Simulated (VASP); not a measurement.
# Cl (Fd-3m) in VASP: notebook

Cl is run at these levels: PBE; tasks: electric field gradients.

Program: VASP 6.6.1. These are calculated values, not measurements. Logs are shortened: lines on timing, memory, paths and dates and some standing lists are left out, and cuts for length are marked.

### 1 The cell of the first run

Symmetry: Fd-3m, No. 227, cubic system. Conventional cell: a = 6.362 Å, b = 6.362 Å, c = 6.362 Å, α = 90.00°, β = 90.00°, γ = 90.00°. Within 3.6 Å of Cl (site symmetry -43m) lie 4 Cl at 2.75 Å.

### 2 Electric field gradients, PBE (32.19 Å³/atom)

INCAR reads:

```
SYSTEM = Cl
PREC     = Accurate       ! precision mode
ENCUT    = 520            ! plane-wave cutoff, eV
EDIFF    = 1E-8           ! SCF threshold, eV
ISMEAR   = -1             ! smearing method
SIGMA    = 0.08           ! smearing width, eV
LREAL    = .FALSE.        ! projectors in reciprocal space
LASPH    = .TRUE.         ! aspherical terms in the spheres
NELM     = 100            ! most SCF steps
ALGO     = Normal         ! electronic algorithm
ISIF     = 2              ! what is computed and relaxed
LWAVE    = .FALSE.        ! write WAVECAR
LCHARG   = .FALSE.        ! write CHGCAR
GGA      = PE             ! functional
LEFG     = .TRUE.       
NBANDS   = 14             ! bands
```

KPOINTS reads:

```
Automatic mesh
0
G
  14 14 14
  0 0 0
```

POSCAR reads:

```
Cl
1.0
    0.0000000000      3.1809943143      3.1809943143
    3.1809943143      0.0000000000      3.1809943143
    3.1809943143      3.1809943143      0.0000000000
Cl
2
Direct
    0.0000000000      0.0000000000      0.0000000000
    0.2500000000      0.2500000000      0.2500000000
```

Potentials or basis: VASP PAW PBE potentials, release 64 (Cl).

Command:

```console
$ cat potpaw_PBE.64/Cl/POTCAR > POTCAR
$ mpirun -np 1 vasp_std > vasp.out
```

OUTCAR:

```text
SYSTEM = Cl
   PREC = Accurate
   ENCUT = 520
   EDIFF = 1E-8
   ISMEAR = -1
   LREAL = .FALSE.
   LASPH = .TRUE.
   NELM = 100
   ISIF = 2
   GGA = PE

 ion  position               nearest neighbor table
   1  0.000  0.000  0.000-
   2  0.250  0.250  0.250-

  LATTYP: Found a face centered cubic cell.
 ALAT       =     6.3619886286

  Lattice vectors:

 A1 = (   0.0000000000,   3.1809943143,   3.1809943143)
 A2 = (   3.1809943143,   0.0000000000,   3.1809943143)
 A3 = (   3.1809943143,   3.1809943143,   0.0000000000)

Analysis of symmetry for initial positions (statically):
=====================================================================
 Subroutine PRICEL returns:
 Original cell was already a primitive cell.

 Routine SETGRP: Setting up the symmetry group for a
 face centered cubic supercell.

 Subroutine GETGRP returns: Found 48 space group operations
 (whereof 24 operations were pure point group operations)
 out of a pool of 48 trial point group operations.

The static configuration has the point symmetry T_d .
 The point group associated with its full space group is O_h .

Analysis of symmetry for dynamics (positions and initial velocities):
=====================================================================
 Subroutine PRICEL returns:
 Original cell was already a primitive cell.

 Routine SETGRP: Setting up the symmetry group for a
 face centered cubic supercell.

 Subroutine GETGRP returns: Found 48 space group operations
 (whereof 24 operations were pure point group operations)
 out of a pool of 48 trial point group operations.

The dynamic configuration has the point symmetry T_d .
 The point group associated with its full space group is O_h .

 Subroutine INISYM returns: Found 48 space group operations
 (whereof 24 operations are pure point group operations),
 and found     1 'primitive' translations

----------------------------------------------------------------------------------------

                                     Primitive cell

  volume of cell :      64.3752

  direct lattice vectors                    reciprocal lattice vectors
     0.000000000  3.180994314  3.180994314    -0.157183557  0.157183557  0.157183557
     3.180994314  0.000000000  3.180994314     0.157183557 -0.157183557  0.157183557
     3.180994314  3.180994314  0.000000000     0.157183557  0.157183557 -0.157183557

  length of vectors
     4.498605301  4.498605301  4.498605301     0.272249906  0.272249906  0.272249906

  position of ions in fractional coordinates (direct lattice)
     0.000000000  0.000000000  0.000000000
     0.250000000  0.250000000  0.250000000

  ion indices of the primitive-cell ions
   primitive index   ion index
                 1           1
                 2           2

----------------------------------------------------------------------------------------

 KPOINTS: Automatic mesh

Automatic generation of k-mesh.
 Grid dimensions read from file:
 generate k-points for:   14   14   14

 Generating k-lattice:

  Cartesian coordinates                     Fractional coordinates (reciprocal lattice)
    -0.011227397  0.011227397  0.011227397     0.071428571  0.000000000  0.000000000
     0.011227397 -0.011227397  0.011227397     0.000000000  0.071428571  0.000000000
     0.011227397  0.011227397 -0.011227397     0.000000000  0.000000000  0.071428571

  Length of vectors
     0.019446422  0.019446422  0.019446422

  Shift w.r.t. Gamma in fractional coordinates (k-lattice)
     0.000000000  0.000000000  0.000000000

 Subroutine IBZKPT returns following result:
 ===========================================

 Found    104 irreducible k-points:

 Following reciprocal coordinates:
            Coordinates               Weight
  0.000000  0.000000  0.000000      1.000000
  0.071429  0.000000  0.000000      8.000000
  0.142857  0.000000  0.000000      8.000000
  0.214286  0.000000  0.000000      8.000000
  0.285714  0.000000  0.000000      8.000000
  0.357143  0.000000  0.000000      8.000000
[... 16 lines left out ...]
  0.214286  0.142857  0.000000     24.000000
  0.285714  0.142857  0.000000     24.000000
 [... further k-points ...]
   k-points           NKPTS =    104   k-points in BZ     NKDIM =    104   number of bands    NBANDS=     14
   number of dos      NEDOS =    301   number of ions     NIONS =      2
   total plane-waves  NPLWV =  46656
   dimension x,y,z NGX =    36 NGY =   36 NGZ =   36
   dimension x,y,z NGXF=    72 NGYF=   72 NGZF=   72
   ions per type =               2
   NGX,Y,Z   is equivalent  to a cutoff of  13.30, 13.30, 13.30 a.u.
   NGXF,Y,Z  is equivalent  to a cutoff of  26.61, 26.61, 26.61 a.u.
 SYSTEM =  Cl
   PREC   = accura    normal or accurate (medium, high low for compatibility)
   ISTART =      0    job   : 0-new  1-cont  2-samecut
   ICHARG =      2    charge: 1-file 2-atom 10-const
   ISPIN  =      1    spin polarized calculation?
   LNONCOLLINEAR =      F non collinear calculations
   LSORBIT =      F    spin-orbit coupling
   LASPH  =      T    aspherical Exc in radial PAW
   ENCUT  =  520.0 eV  38.22 Ry    6.18 a.u.   8.36  8.36  8.36*2*pi/ulx,y,z
   NELM   =    100;   NELMIN=  2; NELMDL= -5     # of ELM steps
   EDIFF  = 0.1E-07   stopping-criterion for ELM
   LREAL  =      F    real-space projection
   EDIFFG = 0.1E-06   stopping-criterion for IOM
   NSW    =      0    number of steps for IOM
   IBRION =     -1    ionic relax: 0-MD 1-quasi-New 2-CG
   NFREE  =      0    steps in history (QN), initial steepest desc. (CG)
   ISIF   =      2    stress and relaxation
   ISYM   =      2    0-nonsym 1-usesym 2-fastsym
   POTIM  = 0.5000    time-step for ionic-motion
   TEBEG  =    0.0;   TEEND  =   0.0 temperature during run
   PSTRESS=    0.0 pullay stress
   NELECT =      14.0000    total number of electrons
   NUPDOWN=      -1.0000    fix difference up-down
   EMIN   =  10.00;   EMAX   =-10.00  energy-range for DOS
   EFERMI =   0.00;   METHOD = LEGACY
   ISMEAR =    -1;   SIGMA  =   0.08  broadening in eV -4-tet -1-fermi 0-gaus
   EFERMI_NEDOS =   21; number of points for ismear=-14 and -15
   IALGO  =     38    algorithm
   IMIX   =      4    mixing-type and parameters
     AMIX     =   0.40;   BMIX     =  1.00
     AMIX_MAG =   1.60;   BMIX_MAG =  1.00
  volume/ion in A,a.u.               =      32.19       217.21
  Fermi-wavevector in a.u.,A,eV,Ry     =   0.984490  1.860416 13.187045  0.969220
  Thomas-Fermi vector in A             =   2.115727
   LORBIT       =      0    0 simple, 1 ext, 2 COOP (PROOUT), +10 PAW based schemes
   GGA     = PE    functional components
   LHFCALC =     F    Hartree Fock is set to
   AEXX    =    0.0000 exact exchange contribution
   IVDW    =     0    specifies the selected vdW correction
   LEPSILON=     F    determine dielectric tensor
   LRPA    =     F    only Hartree local field effects (RPA)
 non-spin polarized calculation
  energy-cutoff  :      520.00
  volume of cell :       64.38
 maximum number of plane-waves:      1763
 NGX is ok and might be reduce to    36
   NGX = 17   NGY = 17   NGZ = 17

 number of electron      13.9999997 magnetization

 Free energy of the ion-electron system (eV)
  ---------------------------------------------------
  ext. energy  EPLUGINS =         0.00000000
  ---------------------------------------------------
  free energy    TOTEN  =        -2.02122942 eV

  energy without entropy =       -1.92223731  energy(sigma->0) =       -1.97173336

 E-fermi :  -0.9085     XC(G=0):  -7.2431

 val. band max:       -0.9166908508   @ k =   0.4286   0.2857   0.0714
 cond. band min:      -0.9073215749   @ k =  -0.2143   0.3571   0.1429
 fundamental gap:      0.0093692759
 Fermi energy:        -0.9085008537

 k-point     1 :       0.0000    0.0000    0.0000
  band No.  band energies     occupation
      1     -16.2329      2.00000
      2     -13.5872      2.00000
      3      -3.7768      2.00000
      4      -3.7768      2.00000
      5      -3.7768      2.00000
      6      -1.8241      1.99998
      7      -1.8241      1.99998
      8      -1.8241      1.99998
      9       5.4999      0.00000
     10       9.5839      0.00000
     11       9.5839      0.00000
     12      11.2157      0.00000
     13      11.2157      0.00000
     14      11.2157      0.00000

 k-point     2 :       0.0714    0.0000    0.0000
  band No.  band energies     occupation
      1     -16.2120      2.00000
      2     -13.6187      2.00000
      3      -3.8039      2.00000
      4      -3.8039      2.00000
      5      -3.7978      2.00000
      6      -1.7996      1.99997
      7      -1.7887      1.99997
      8      -1.7887      1.99997
      9       5.6078      0.00000
     10       9.4669      0.00000
     11       9.4669      0.00000
     12      11.1266      0.00000
     13      11.4482      0.00000
     14      11.4482      0.00000

 k-point     3 :       0.1429    0.0000    0.0000
  band No.  band energies     occupation
      1     -16.1510      2.00000
      2     -13.7094      2.00000
      3      -3.8750      2.00000
      4      -3.8750      2.00000
      5      -3.8607      2.00000
      6      -1.7206      1.99992
      7      -1.6945      1.99989
      8      -1.6945      1.99989
      9       5.9069      0.00000
     10       9.2585      0.00000
     11       9.2585      0.00000
     12      10.9251      0.00000
     13      11.9748      0.00000
     14      11.9748      0.00000
[... 324 lines left out ...]
 k-point    23 :       0.2143    0.1429    0.0000
  band No.  band energies     occupation
      1     -16.0490      2.00000
      2     -13.8558      2.00000
      3      -4.1210      2.00000
      4      -4.1045      2.00000
      5      -3.5897      2.00000
      6      -2.0247      2.00000
      7      -1.3921      1.99527
      8      -1.3829      1.99469
      9       6.3709      0.00000
     10       8.2706      0.00000
     11       9.8930      0.00000
     12      11.5683      0.00000
     13      11.9266      0.00000
     14      12.1735      0.00000

 k-point    24 :       0.2857    0.1429    0.0000
  band No.  band energies     occupation
      1     -15.9433      2.00000
      2     -14.0014      2.00000
      3      -4.2670      2.00000
      4      -4.1948      2.00000
      5      -3.5824      2.00000
      6      -1.9766      2.00000
      7      -1.2632      1.97653
      8      -1.2180      1.95906
      9       6.7654      0.00000
     10       8.1069      0.00000
     11       9.8574      0.00000
     12      11.2454      0.00000
     13      11.6895      0.00000
     14      12.0923      0.00000

 [... further k-points ...]

------------------------ aborting loop because EDIFF is reached ----------------------------------------

  FORCE on cell =-STRESS in cart. coord.  units (eV):
  Direction    XX          YY          ZZ          XY          YZ          ZX
  --------------------------------------------------------------------------------------
  -------------------------------------------------------------------------------------
  Total        0.3867739      0.3867739      0.3867739     -0.0000000      0.0000000     -0.0000000
  in kB        9.6260705      9.6260705      9.6260705     -0.0000000      0.0000000     -0.0000000
  external PRESSURE =       9.6260705 kB  Pullay stress =       0.0000000 kB

 VOLUME and BASIS-vectors are now :
 -----------------------------------------------------------------------------
  energy-cutoff  :      520.00
  volume of cell :       64.38
      direct lattice vectors                 reciprocal lattice vectors
     0.000000000  3.180994314  3.180994314    -0.157183557  0.157183557  0.157183557
     3.180994314  0.000000000  3.180994314     0.157183557 -0.157183557  0.157183557
     3.180994314  3.180994314  0.000000000     0.157183557  0.157183557 -0.157183557

 POSITION                                       TOTAL-FORCE (eV/Angst)
 -----------------------------------------------------------------------------------
      0.00000      0.00000      0.00000        -0.000000     -0.000000     -0.000000
      1.59050      1.59050      1.59050         0.000000      0.000000      0.000000
 -----------------------------------------------------------------------------------
    total drift:                                0.000000      0.000000      0.000000

  FREE ENERGIE OF THE ION-ELECTRON SYSTEM (eV)
  ---------------------------------------------------
  free  energy   TOTEN  =        -2.0212294155 eV

  energy  without entropy=       -1.9222373063  energy(sigma->0) =       -1.97173336

 Electric field gradients (V/A^2)
---------------------------------------------------------------------
 ion       V_xx      V_yy      V_zz      V_xy      V_xz      V_yz
---------------------------------------------------------------------
   1      -0.000    -0.000    -0.000    -0.000    -0.000    -0.000
   2      -0.000    -0.000    -0.000    -0.000    -0.000    -0.000
---------------------------------------------------------------------

 Electric field gradients after diagonalization (V/A^2)
 (convention: |V_zz| > |V_xx| > |V_yy|)
----------------------------------------------------------------------
 ion       V_xx      V_yy      V_zz     asymmetry (V_yy - V_xx)/ V_zz
----------------------------------------------------------------------
   1       0.000     0.000    -0.000       0.000
   2       0.000     0.000    -0.000       0.000
----------------------------------------------------------------------

           NMR quadrupolar parameters

 Cq : quadrupolar parameter    Cq=e*Q*V_zz/h
 eta: asymmetry parameters     (V_yy - V_xx)/ V_zz
 Q  : nuclear electric quadrupole moment in mb (millibarn)
----------------------------------------------------------------------
 ion       Cq(MHz)       eta       Q (mb)
----------------------------------------------------------------------
   1      -0.000       0.000       1.000
   2      -0.000       0.000       1.000
----------------------------------------------------------------------
```

Wall time 63 s (1 thread of Intel Xeon Platinum 8259CL at 2.50GHz (Skylake/Cascade Lake), shared host); peak memory 0.22 GiB.

Results:

```yaml
Free_energy: -2.0212 eV
Pressure: 1.0 GPa
Band_gap_on_the_k_mesh: zero (bands 7 and 8 overlap by 1.28 eV)
Largest_electric_field_gradient_by_atom: under 0.05 V/Å² on every atom
```

(Part 1 of 2 ends here.)
